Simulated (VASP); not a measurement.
# Co (P6_3/mmc) in VASP: further runs

Co is run at these levels: r2SCAN; tasks: single point.

All numbers are computed with VASP 6.6.1; they aren't measurements. Logs are shortened: lines on timing, memory, paths and dates and some standing lists are left out, and cuts for length are marked.

## 1. The cell of the first run

Symmetry: P6_3/mmc, No. 194, hexagonal system. Conventional cell: a = 2.427 Å, b = 2.427 Å, c = 3.913 Å, α = 90.00°, β = 90.00°, γ = 120.00°. Co (site symmetry -6m2) has 12 Co at 2.41 to 2.43 Å within 3.2 Å.

## 2. Single point, r2SCAN

File POSCAR:

```
Co
1.0
    2.4271453599      0.0000000000      0.0000000000
   -1.2135726799      2.1019695403      0.0000000000
    0.0000000000      0.0000000000      3.9126468420
Co
2
Direct
    0.3333333333      0.6666666667      0.2500000000
    0.6666666667      0.3333333333      0.7500000000
```

File INCAR.step1:

```
PREC = Accurate
ENCUT = 520
ISMEAR = 0
SIGMA = 0.2
LREAL = False
LASPH = True
NELM = 60
NBANDS = 16
GGA = PE
ALGO = Normal
EDIFF = 1E-4
LWAVE = True
LCHARG = False
```

File INCAR.step2:

```
PREC = Accurate
ENCUT = 520
EDIFF = 1E-6
ISMEAR = 0
SIGMA = 0.2
LREAL = False
LASPH = True
NELM = 60
ALGO = Normal
ISIF = 2
LWAVE = False
LCHARG = False
METAGGA = R2SCAN
LMIXTAU = True
NBANDS = 16
ISTART = 1
```

File KPOINTS:

```
Automatic mesh
0
Gamma
  15 15 8
```

Potentials or basis: VASP PAW PBE potentials, release 64 (Co).

Command:

```
$ cat potpaw_PBE.64/Co/POTCAR > POTCAR
$ cp INCAR.step1 INCAR
$ mpirun -np 1 vasp_std > vasp.out
$ cp INCAR.step2 INCAR
$ mpirun -np 1 vasp_std > vasp.out
```

OUTCAR:

```text
PREC = Accurate
   ENCUT = 520
   EDIFF = 1E-6
   ISMEAR = 0
   LREAL = False
   LASPH = True
   NELM = 60
   ISIF = 2
   METAGGA = R2SCAN
   ISTART = 1

 ion  position               nearest neighbor table
   1  0.333  0.667  0.250-   2 2.41   2 2.41   2 2.41   2 2.41   2 2.41   2 2.41
   2  0.667  0.333  0.750-   1 2.41   1 2.41   1 2.41   1 2.41   1 2.41   1 2.41

  LATTYP: Found a hexagonal cell.
 ALAT       =     2.4271453599
 C/A-ratio  =     1.6120364716

  Lattice vectors:

 A1 = (   2.4271453599,   0.0000000000,   0.0000000000)
 A2 = (  -1.2135726799,   2.1019695403,   0.0000000000)
 A3 = (   0.0000000000,   0.0000000000,   3.9126468420)

Analysis of symmetry for initial positions (statically):
=====================================================================
 Subroutine PRICEL returns:
 Original cell was already a primitive cell.

 Routine SETGRP: Setting up the symmetry group for a
 hexagonal supercell.

 Subroutine GETGRP returns: Found 24 space group operations
 (whereof 12 operations were pure point group operations)
 out of a pool of 24 trial point group operations.

The static configuration has the point symmetry D_3d.
 The point group associated with its full space group is D_6h.

Analysis of symmetry for dynamics (positions and initial velocities):
=====================================================================
 Subroutine PRICEL returns:
 Original cell was already a primitive cell.

 Routine SETGRP: Setting up the symmetry group for a
 hexagonal supercell.

 Subroutine GETGRP returns: Found 24 space group operations
 (whereof 12 operations were pure point group operations)
 out of a pool of 24 trial point group operations.

The dynamic configuration has the point symmetry D_3d.
 The point group associated with its full space group is D_6h.

 Subroutine INISYM returns: Found 24 space group operations
 (whereof 12 operations are pure point group operations),
 and found     1 'primitive' translations

----------------------------------------------------------------------------------------

                                     Primitive cell

  volume of cell :      19.9615

  direct lattice vectors                    reciprocal lattice vectors
     2.427145360  0.000000000  0.000000000     0.412006638  0.237872143  0.000000000
    -1.213572680  2.101969540  0.000000000     0.000000000  0.475744287  0.000000000
     0.000000000  0.000000000  3.912646842     0.000000000  0.000000000  0.255581462

  length of vectors
     2.427145360  2.427145360  3.912646842     0.475744287  0.475744287  0.255581462

  position of ions in fractional coordinates (direct lattice)
     0.333333333  0.666666667  0.250000000
     0.666666667  0.333333333  0.750000000

  ion indices of the primitive-cell ions
   primitive index   ion index
                 1           1
                 2           2

----------------------------------------------------------------------------------------

 KPOINTS: Automatic mesh

Automatic generation of k-mesh.
 Grid dimensions read from file:
 generate k-points for:   15   15    8

 Generating k-lattice:

  Cartesian coordinates                     Fractional coordinates (reciprocal lattice)
     0.027467109  0.015858143  0.000000000     0.066666667  0.000000000  0.000000000
     0.000000000  0.031716286  0.000000000     0.000000000  0.066666667  0.000000000
     0.000000000  0.000000000  0.031947683     0.000000000  0.000000000  0.125000000

  Length of vectors
     0.031716286  0.031716286  0.031947683

  Shift w.r.t. Gamma in fractional coordinates (k-lattice)
     0.000000000  0.000000000  0.000000000

 Subroutine IBZKPT returns following result:
 ===========================================

 Found    135 irreducible k-points:

 Following reciprocal coordinates:
            Coordinates               Weight
  0.000000  0.000000  0.000000      1.000000
  0.066667 -0.000000  0.000000      6.000000
  0.133333 -0.000000  0.000000      6.000000
  0.200000  0.000000  0.000000      6.000000
  0.266667 -0.000000  0.000000      6.000000
  0.333333  0.000000  0.000000      6.000000
[... 16 lines left out ...]
  0.333333  0.200000  0.000000     12.000000
  0.400000  0.200000  0.000000      6.000000
 [... further k-points ...]
   k-points           NKPTS =    135   k-points in BZ     NKDIM =    135   number of bands    NBANDS=     16
   number of dos      NEDOS =    301   number of ions     NIONS =      2
   total plane-waves  NPLWV =   9720
   dimension x,y,z NGX =    18 NGY =   18 NGZ =   30
   dimension x,y,z NGXF=    36 NGYF=   36 NGZF=   60
   ions per type =               2
   NGX,Y,Z   is equivalent  to a cutoff of  12.33, 12.33, 12.75 a.u.
   NGXF,Y,Z  is equivalent  to a cutoff of  24.66, 24.66, 25.49 a.u.
 SYSTEM =  unknown system
   PREC   = accura    normal or accurate (medium, high low for compatibility)
   ISTART =      1    job   : 0-new  1-cont  2-samecut
   ICHARG =      0    charge: 1-file 2-atom 10-const
   ISPIN  =      1    spin polarized calculation?
   LNONCOLLINEAR =      F non collinear calculations
   LSORBIT =      F    spin-orbit coupling
   LASPH  =      T    aspherical Exc in radial PAW
   ENCUT  =  520.0 eV  38.22 Ry    6.18 a.u.   4.51  4.51  7.27*2*pi/ulx,y,z
   NELM   =     60;   NELMIN=  2; NELMDL=  0     # of ELM steps
   EDIFF  = 0.1E-05   stopping-criterion for ELM
   LREAL  =      F    real-space projection
   EDIFFG = 0.1E-04   stopping-criterion for IOM
   NSW    =      0    number of steps for IOM
   IBRION =     -1    ionic relax: 0-MD 1-quasi-New 2-CG
   NFREE  =      0    steps in history (QN), initial steepest desc. (CG)
   ISIF   =      2    stress and relaxation
   ISYM   =      2    0-nonsym 1-usesym 2-fastsym
   POTIM  = 0.5000    time-step for ionic-motion
   TEBEG  =    0.0;   TEEND  =   0.0 temperature during run
   PSTRESS=    0.0 pullay stress
   NELECT =      18.0000    total number of electrons
   NUPDOWN=      -1.0000    fix difference up-down
   EMIN   =  10.00;   EMAX   =-10.00  energy-range for DOS
   EFERMI =   0.00;   METHOD = LEGACY
   ISMEAR =     0;   SIGMA  =   0.20  broadening in eV -4-tet -1-fermi 0-gaus
   EFERMI_NEDOS =   21; number of points for ismear=-14 and -15
   IALGO  =     38    algorithm
   IMIX   =      4    mixing-type and parameters
     AMIX     =   0.40;   BMIX     =  1.00
     AMIX_MAG =   1.60;   BMIX_MAG =  1.00
  volume/ion in A,a.u.               =       9.98        67.35
  Fermi-wavevector in a.u.,A,eV,Ry     =   1.581617  2.988823 34.035150  2.501513
  Thomas-Fermi vector in A             =   2.681665
   LORBIT       =      0    0 simple, 1 ext, 2 COOP (PROOUT), +10 PAW based schemes
   METAGGA = R2SCAN    functional components
   LHFCALC =     F    Hartree Fock is set to
   AEXX    =    0.0000 exact exchange contribution
   IVDW    =     0    specifies the selected vdW correction
   LEPSILON=     F    determine dielectric tensor
   LRPA    =     F    only Hartree local field effects (RPA)
 non-spin polarized calculation
 Gauss-broadening in eV      SIGMA  =   0.20
  energy-cutoff  :      520.00
  volume of cell :       19.96
 maximum number of plane-waves:       556
 NGX is ok and might be reduce to    18
   NGX =  9   NGY =  9   NGZ = 15

 number of electron      17.9999995 magnetization

 Free energy of the ion-electron system (eV)
  ---------------------------------------------------
  ext. energy  EPLUGINS =         0.00000000
  ---------------------------------------------------
  free energy    TOTEN  =       -25.46183646 eV

  energy without entropy =      -25.35764149  energy(sigma->0) =      -25.40973898

 E-fermi :  11.2673     XC(G=0): -15.1895

 val. band max:       11.2658776793   @ k =   0.4000   0.2000   0.1250
 cond. band min:      11.2700374427   @ k =   0.2667   0.0667   0.3750
 fundamental gap:      0.0041597634
 Fermi energy:        11.2673227908

 k-point     1 :       0.0000    0.0000    0.0000
  band No.  band energies     occupation
      1       1.4569      2.00000
      2       5.9794      2.00000
      3       9.2150      2.00000
      4       9.2311      2.00000
      5       9.2311      2.00000
      6       9.6258      2.00000
[... 8 lines left out ...]
     15      38.4393      0.00000
     16      38.6981      0.00000

 k-point     2 :       0.0667   -0.0000    0.0000
  band No.  band energies     occupation
      1       1.6301      2.00000
      2       6.0904      2.00000
      3       8.9975      2.00000
      4       9.3191      2.00000
      5       9.4160      2.00000
      6       9.5808      2.00000
[... 8 lines left out ...]
     15      36.2471      0.00000
     16      36.8206      0.00000

 k-point     3 :       0.1333   -0.0000    0.0000
  band No.  band energies     occupation
      1       2.1384      2.00000
      2       6.3899      2.00000
      3       8.7162      2.00000
      4       9.1286      2.00000
      5       9.4206      2.00000
      6       9.5736      2.00000
[... 8 lines left out ...]
     15      34.6500      0.00000
     16      35.1106      0.00000

 k-point     4 :       0.2000    0.0000    0.0000
  band No.  band energies     occupation
      1       2.9431      2.00000
      2       6.7595      2.00000
      3       8.3629      2.00000
      4       8.4312      2.00000
      5       9.2713      2.00000
      6       9.6156      2.00000
[... 8 lines left out ...]
     15      32.6647      0.00000
     16      34.2711      0.00000

 k-point     5 :       0.2667   -0.0000    0.0000
  band No.  band energies     occupation
      1       3.9623      2.00000
      2       6.9701      2.00000
      3       7.7435      2.00000
      4       8.2731      2.00000
      5       9.2167      2.00000
      6       9.4079      2.00000
[... 8 lines left out ...]
     15      30.9240      0.00000
     16      32.5102      0.00000

 k-point     6 :       0.3333    0.0000    0.0000
  band No.  band energies     occupation
      1       5.0325      2.00000
      2       6.8962      2.00000
      3       7.2797      2.00000
      4       8.3049      2.00000
      5       9.2248      2.00000
      6       9.3461      2.00000
[... 8 lines left out ...]
     15      29.4941      0.00000
     16      29.9331      0.00000

 k-point     7 :       0.4000   -0.0000    0.0000
  band No.  band energies     occupation
      1       5.8806      2.00000
      2       6.7111      2.00000
      3       6.9719      2.00000
      4       8.5032      2.00000
      5       9.0897      2.00000
      6       9.3084      2.00000
[... 8 lines left out ...]
     15      27.6149      0.00000
     16      28.4594      0.00000

 k-point     8 :       0.4667    0.0000    0.0000
  band No.  band energies     occupation
      1       6.3262      2.00000
      2       6.5404      2.00000
      3       6.8186      2.00000
      4       8.7582      2.00000
      5       9.0183      2.00000
      6       9.2379      2.00000
[... 8 lines left out ...]
     15      25.7935      0.00000
     16      27.5278      0.00000

 k-point     9 :       0.0667    0.0667    0.0000
  band No.  band energies     occupation
      1       1.9711      2.00000
      2       6.2971      2.00000
      3       8.7901      2.00000
      4       9.3703      2.00000
      5       9.4773      2.00000
      6       9.5112      2.00000
[... 8 lines left out ...]
     15      33.5412      0.00000
     16      37.4590      0.00000
[... 172 lines left out ...]
 k-point    19 :       0.3333    0.1333    0.0000
  band No.  band energies     occupation
      1       6.2515      2.00000
      2       6.9557      2.00000
      3       7.0187      2.00000
      4       8.1326      2.00000
      5       8.8871      2.00000
      6       9.3232      2.00000
[... 8 lines left out ...]
     15      24.9423      0.00000
     16      27.9564      0.00000

 k-point    20 :       0.4000    0.1333    0.0000
  band No.  band energies     occupation
      1       6.6436      2.00000
      2       6.8056      2.00000
      3       6.8942      2.00000
      4       8.3672      2.00000
      5       8.8911      2.00000
      6       9.1751      2.00000
[... 8 lines left out ...]
     15      24.3338      0.00000
     16      26.0829      0.00000

 k-point    21 :       0.2000    0.2000    0.0000
  band No.  band energies     occupation
      1       5.3795      2.00000
      2       7.3376      2.00000
      3       7.4140      2.00000
      4       7.6627      2.00000
      5       8.8873      2.00000
      6       9.3816      2.00000
[... 8 lines left out ...]
     15      24.4542      0.00000
     16      31.4720      0.00000

 k-point    22 :       0.2667    0.2000    0.0000
  band No.  band energies     occupation
      1       6.2944      2.00000
      2       7.1215      2.00000
      3       7.2983      2.00000
      4       7.6979      2.00000
      5       8.7823      2.00000
      6       9.3741      2.00000
[... 8 lines left out ...]
     15      23.5896      0.00000
     16      29.4807      0.00000

 k-point    23 :       0.3333    0.2000    0.0000
  band No.  band energies     occupation
      1       6.8430      2.00000
      2       6.9920      2.00000
      3       7.1223      2.00000
      4       7.9301      2.00000
      5       8.7759      2.00000
      6       9.1662      2.00000
[... 8 lines left out ...]
     15      23.7488      0.00000
     16      27.3350      0.00000

 k-point    24 :       0.4000    0.2000    0.0000
  band No.  band energies     occupation
      1       6.9490      2.00000
      2       6.9899      2.00000
      3       7.0516      2.00000
      4       8.0750      2.00000
      5       8.8089      2.00000
      6       9.0571      2.00000
[... 8 lines left out ...]
     15      24.1963      0.00000
     16      26.0052      0.00000

 [... further k-points ...]

------------------------ aborting loop because EDIFF is reached ----------------------------------------

  FORCE on cell =-STRESS in cart. coord.  units (eV):
  Direction    XX          YY          ZZ          XY          YZ          ZX
  --------------------------------------------------------------------------------------
  -------------------------------------------------------------------------------------
  Total       -0.0263978     -0.0263978     -0.0217380     -0.0000000     -0.0000000     -0.0000000
  in kB       -2.1187758     -2.1187758     -1.7447679     -0.0000000     -0.0000000     -0.0000000
  external PRESSURE =      -1.9941065 kB  Pullay stress =       0.0000000 kB

 VOLUME and BASIS-vectors are now :
 -----------------------------------------------------------------------------
  energy-cutoff  :      520.00
  volume of cell :       19.96
      direct lattice vectors                 reciprocal lattice vectors
     2.427145360  0.000000000  0.000000000     0.412006638  0.237872143  0.000000000
    -1.213572680  2.101969540  0.000000000     0.000000000  0.475744287  0.000000000
     0.000000000  0.000000000  3.912646842     0.000000000  0.000000000  0.255581462

 POSITION                                       TOTAL-FORCE (eV/Angst)
 -----------------------------------------------------------------------------------
     -0.00000      1.40131      0.97816         0.000000     -0.000000      0.000000
      1.21357      0.70066      2.93449        -0.000000      0.000000      0.000000
 -----------------------------------------------------------------------------------
    total drift:                                0.000000     -0.000000     -0.000000

  FREE ENERGIE OF THE ION-ELECTRON SYSTEM (eV)
  ---------------------------------------------------
  free  energy   TOTEN  =       -25.4618364630 eV

  energy  without entropy=      -25.3576414904  energy(sigma->0) =      -25.40973898
```

It took 2.5 min on 1 thread of Intel Xeon Platinum 8259CL at 2.50GHz (Skylake/Cascade Lake), shared host; peak memory 0.16 GiB.

Results:

```yaml
Free_energy: -25.4618 eV
Pressure: -0.2 GPa
Band_gap_on_the_k_mesh: zero (bands 9 and 10 overlap by 1.69 eV)
```

Levels at points of the mesh, in eV from the Fermi level:
| k point | band 6 | band 7 | band 8 | band 9 | band 10 | band 11 | band 12 | band 13 |
| --- | --- | --- | --- | --- | --- | --- | --- | --- |
| (0.00, 0.00, 0.00) | -1.64 | -1.64 | -1.24 | -1.24 | -0.16 | 0.10 | 0.10 | 7.94 |
| (0.00, 0.00, 0.50) | -2.12 | -2.12 | -2.12 | -0.26 | -0.26 | -0.26 | -0.26 | 16.91 |

Caveat: the PAW data sets were made with another functional, which shifts forces and pressure a little; the run has no spin polarisation. Spin polarisation is off, so any magnetic state and its effect on volume and gap are missing.

[end of part 1 of 2]
